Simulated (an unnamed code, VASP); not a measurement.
**Yb: VASP beside the unnamed code**

INCAR

```
SYSTEM = Yb
ALGO = Normal
EDIFF = 1E-6
ENCUT = 520
GGA = PE
ISIF = 2
ISMEAR = -1
LASPH = .TRUE.
LCHARG = .TRUE.
LELF = .TRUE.
LREAL = .FALSE.
LVHAR = .TRUE.
LWAVE = .FALSE.
NBANDS = 43
NELM = 100
PREC = Accurate
SIGMA = 0.08
```

KPOINTS

```
k-points
0
G
  11 11 4
  0 0 0
```

Contents of POSCAR:

```
Yb
1.0
    0.0000000000      2.6115853807     -2.6115853807
   -2.6115853807      0.0000000000      2.6115853807
    5.2231707614      5.2231707614      5.2231707614
Yb
3
Direct
    0.0000000000      0.0000000000      0.0000000000
    0.3333333330      0.6666666670      0.3333333330
    0.6666666670      0.3333333330      0.6666666670
```

Input for the unnamed code:

```yaml
crystal:
  lattice:
    - [0.0, 2.6115853807, -2.6115853807]
    - [-2.6115853807, 0.0, 2.6115853807]
    - [5.2231707614, 5.2231707614, 5.2231707614]
  atoms:
    - { symbol: Yb, position: [0.0, 0.0, 0.0] }
    - { symbol: Yb, position: [0.333333333, 0.666666667, 0.333333333] }
    - { symbol: Yb, position: [0.666666667, 0.333333333, 0.666666667] }
kpoints:
  mp_grid: { grid: [11, 11, 4] }
scf:
  occupations: { method: fermi_dirac, width: 0.08 }
hamiltonian:
  xc: pbe
  pseudopotentials: { kind: paw }
output:
  forces: true
  stress: true
  eigenvalues: true
```

Alike in both runs: task single point; functional PBE; k mesh 11 × 11 × 4; occupations fermi-dirac, width 0.08 eV; no spin polarisation.

|  | VASP | unnamed code |
| --- | --- | --- |
| version | VASP 6.6.1 | unnamed code |
| potentials or method | VASP PAW PBE potentials, release 64 (Yb) | PAW with the unnamed code's default frozen-core files, scalar-relativistic |
| plane-wave cutoff (eV) | 520 | 420 |
| valence electrons in the cell | 72 | 72 |

```csv
,VASP,unnamed code,unnamed code less VASP
pressure (GPa),-0.4,0.0,+0.43
```

Neither program's run includes spin-orbit coupling.

Cost of the runs:

- unnamed code: 5.9 s of wall time on 2 threads of an Arm Neoverse V2, started by `dft run input.yaml --threads 2 --pin off --max-ram 6144MiB --backend cpu --events-out ev --progress --plain --runs-dir out`.

Each time is that of a single run on a host shared with other jobs, which can slow it. A time includes anything else that the run computed. The unnamed code was a development build. These times show the scale of the cost.
